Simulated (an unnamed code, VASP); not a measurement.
Given: the input of a run of VASP 6.6.1 on Co.

File INCAR:

```
SYSTEM = Co
PREC = Accurate
ENCUT = 520
EDIFF = 1E-6
ISMEAR = 0
SIGMA = 0.017
LREAL = .False.
LASPH = .True.
NELM = 150
ALGO = Normal
ISIF = 2
LWAVE = .False.
LCHARG = .False.
ISPIN = 2
MAGMOM = 2 2
LORBIT = 11
LMAXMIX = 4
GGA = PE
NBANDS = 20
```

The input KPOINTS:

```
Automatic mesh
0
Gamma
  12 12 7
  0 0 0
```

File POSCAR:

```
Co
1.0
    2.4719999032      0.0000000000      0.0000000000
   -1.2359999516      2.1408147143      0.0000000000
    0.0000000000      0.0000000000      4.0211440800
Co
2
Direct
    0.6666666667      0.3333333333      0.7500000000
    0.3333333333      0.6666666667      0.2500000000
```

Potentials or basis: VASP PAW PBE potentials, release 64 (Co).

Run with:

```console
$ cat potpaw_PBE.64/Co/POTCAR > POTCAR
$ mpirun -np 1 vasp_std > vasp.out
```

Problem. Set up the same calculation for the unnamed code. Potentials there: all-electron LAPW, scalar-relativistic.

Solution. As run (the cutoff follows the program's own potentials):

Contents of input.yaml:

```yaml
crystal:
  lattice:
    - [2.4719999032, 0.0, 0.0]
    - [-1.2359999516, 2.1408147143, 0.0]
    - [0.0, 0.0, 4.02114408]
  atoms:
    - { symbol: Co, position: [0.6666666667, 0.3333333333, 0.75], spin: 2.0 }
    - { symbol: Co, position: [0.3333333333, 0.6666666667, 0.25], spin: 2.0 }
kpoints:
  mp_grid: { grid: [12, 12, 7] }
scf:
  occupations: { method: gaussian, width: 0.017 }
hamiltonian:
  xc: pbe
  pseudopotentials: { kind: all_electron, lapw: { basis_error: 0.001 } }
magnetization:
  spin_polarized: true
output:
  forces: true
  stress: true
  eigenvalues: true
```

Potentials or basis: all-electron LAPW, scalar-relativistic.

Run with:

```console
$ dft run input.yaml --threads 2 --pin off --max-ram 6144MiB --backend cpu --events-out ev --progress --plain --runs-dir out
```

Both were run:

|  | VASP | unnamed code | unnamed code less VASP |
| --- | --- | --- | --- |
| gap on the k mesh at the Fermi level (eV) | none | none | - |
| pressure (GPa) | 3.9 | 4.6 | +0.69 |
| traceless stress, the component that is largest in VASP (GPa) | -2.21 | -2.29 | -0.081 |
| net moment per atom (μB) | 1.61 | 1.61 | +0.004 |
| size of the moment on the site where the two differ most (μB) | 1.62 | 1.66 | +0.040 |

Site moments also hang on the region over which each program counts them. A gap of «none» marks a metal or a gap that the smearing closes. The unnamed code ran all-electron here, and VASP with PAW potentials.

How long it took:

- unnamed code: 15 s of wall time on 2 threads of an Arm Neoverse V2, started by `dft run input.yaml --threads 2 --pin off --max-ram 6144MiB --backend cpu --events-out ev --progress --plain --runs-dir out`.

Each run was timed once on a host shared with other jobs, which can slow it. A run may also have computed things that aren't shown. The unnamed code was a development build.
